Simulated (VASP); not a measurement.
Here is a VASP 6.6.1 calculation.

File INCAR:

```
SYSTEM = AcSe
PREC = Accurate ; ENCUT = 500
EDIFF = 1E-6 ; ISMEAR = 0
SIGMA = 0.05 ; LREAL = .FALSE.
LASPH = .TRUE. ; NELM = 200
ALGO = Normal ; ISIF = 2
LWAVE = .FALSE. ; LCHARG = .TRUE.
GGA = PS ; IVDW = 12
LELF = .TRUE. ; LVHAR = .TRUE.
NBANDS = 16 ; GGA_COMPAT = .FALSE.
LMAXMIX = 6
```

The input KPOINTS:

```
Automatic mesh
0
G
  8 8 8
  0 0 0
```

Contents of POSCAR:

```
AcSe
1.0
    0.0000000000      3.1157651789      3.1157651789
    3.1157651789      0.0000000000      3.1157651789
    3.1157651789      3.1157651789      0.0000000000
Ac Se
1 1
Direct
    0.5000000000      0.5000000000      0.5000000000
    0.0000000000      0.0000000000      0.0000000000
```

Potentials or basis: VASP PAW PBE potentials, release 64 (Ac, Se).

Command:

```sh
$ cat potpaw_PBE.64/Ac/POTCAR potpaw_PBE.64/Se/POTCAR > POTCAR
$ mpirun -np 1 vasp_std > vasp.out
```

Q: Estimate the dispersion energy per atom.

A: -0.459 eV.

Q: Predict the pressure.

A: -2.5 GPa.

Q: What does it give for the band gap on the k mesh?

A: Zero (an odd number of electrons rules out a gap without spin polarisation).

Caveat: the PAW data sets were made with another functional, which shifts forces and pressure a little; spin-orbit coupling is left out, which moves the levels of the heavy elements; an odd number of electrons without spin polarisation forces a metal; a magnetic or distorted state may lie lower.

Timing: the PBEsol+D3(BJ) single point behind this (2 atoms in its input) took 12 s on one MPI rank of Intel Xeon 6975P-C (Granite Rapids). The host was shared with other jobs, which can slow a run.
